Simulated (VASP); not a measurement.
Write the native input for VASP 6.6.1 that does the following.

| Quantity | Value |
| --- | --- |
| Task | single point |
| Functional | LDA |
| Potentials or basis | VASP PAW LDA potentials, release 64 (Ca_sv, Ir, N) |
| Cutoff | 600 eV |
| k mesh | 10 × 10 × 10, shifted |
| Occupations | fermi-dirac, width 0.1 eV |
| Spin | no spin polarisation |
| Dipole correction | no |
| Further INCAR settings | ALGO = Normal; EDIFF = 1e-06; NBANDS = 22 |

The structure of CaIrN2 lies in POSCAR:

```
CaIrN2
1.0
    1.6138264462      0.9317431331      4.8860800203
   -1.6138264462      0.9317431331      4.8860800203
    0.0000000000     -1.8634862662      4.8860800203
Ca Ir N
1 1 2
Direct
    0.0000000000      0.0000000000      0.0000000000
    0.5000000000      0.5000000000      0.5000000000
    0.7687674055      0.7687674055      0.7687674055
    0.2312325945      0.2312325945      0.2312325945
```

One way to write it, as run:

INCAR

```
  PREC = Accurate
  ENCUT = 600
  EDIFF = 1E-6
  ISMEAR = -1
  SIGMA = 0.1
  LREAL = False
  LASPH = True
  NELM = 120
  ALGO = Normal
  ISIF = 2
  LWAVE = False
  LCHARG = True
  GGA = CA
  LELF = True
  LVHAR = True
  NBANDS = 22
  GGA_COMPAT = False
```

KPOINTS

```
Automatic mesh
0
Gamma
  10 10 10
  0.5 0.5 0.5
```

Potentials or basis: VASP PAW LDA potentials, release 64 (Ca_sv, Ir, N).

The run is started by

```console
$ cat potpaw_LDA.64/Ca_sv/POTCAR potpaw_LDA.64/Ir/POTCAR potpaw_LDA.64/N/POTCAR > POTCAR
$ mpirun -np 1 vasp_std > vasp.out
```

It gave:

| Property | Result |
| --- | --- |
| Pressure | 2.4 GPa |
| Largest force | 0.112 eV/Å |
| Band gap on the k mesh | zero (an odd number of electrons rules out a gap without spin polarisation) |

Caveat: spin-orbit coupling is left out, which moves the levels of the heavy elements; an odd number of electrons without spin polarisation forces a metal; a magnetic or distorted state may lie lower.

It took 110 s on 1 thread of Intel(R) Xeon(R) 6975P-C (Granite Rapids) (shared host), peak memory 0.33 GiB.
